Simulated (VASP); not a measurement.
Here is a VASP 6.6.1 calculation.

The input INCAR:

```
PREC = Accurate ; ENCUT = 500
EDIFF = 1E-6 ; ISMEAR = 0
SIGMA = 0.1 ; LREAL = False
LASPH = True ; NELM = 120
ALGO = Normal ; ISIF = 2
LWAVE = False ; LCHARG = True
GGA = PE ; LELF = True
LVHAR = True ; NBANDS = 13
GGA_COMPAT = False
```

The input KPOINTS:

```
Automatic mesh
0
Gamma
  14 14 14
```

The input POSCAR:

```
Pb
1.0
    0.0000000000      2.4691134133      2.4691134133
    2.4691134133      0.0000000000      2.4691134133
    2.4691134133      2.4691134133      0.0000000000
Pb
1
Direct
    0.0000000000      0.0000000000      0.0000000000
```

Potentials or basis: VASP PAW PBE potentials, release 64 (Pb_d).

Run with:

```console
$ cat potpaw_PBE.64/Pb_d/POTCAR > POTCAR
$ mpirun -np 1 vasp_std > vasp.out
```

Problem. Predict the band gap on the k mesh.

Solution. Zero (bands 7 and 8 overlap by 9.05 eV).

Problem. Predict the pressure.

Solution. 2.8 GPa.

Caveat: spin-orbit coupling is left out, which moves the levels of the heavy elements.

The PBE single point behind this took 19 s on one MPI rank of Intel Xeon 8481C. The host was shared with other jobs.
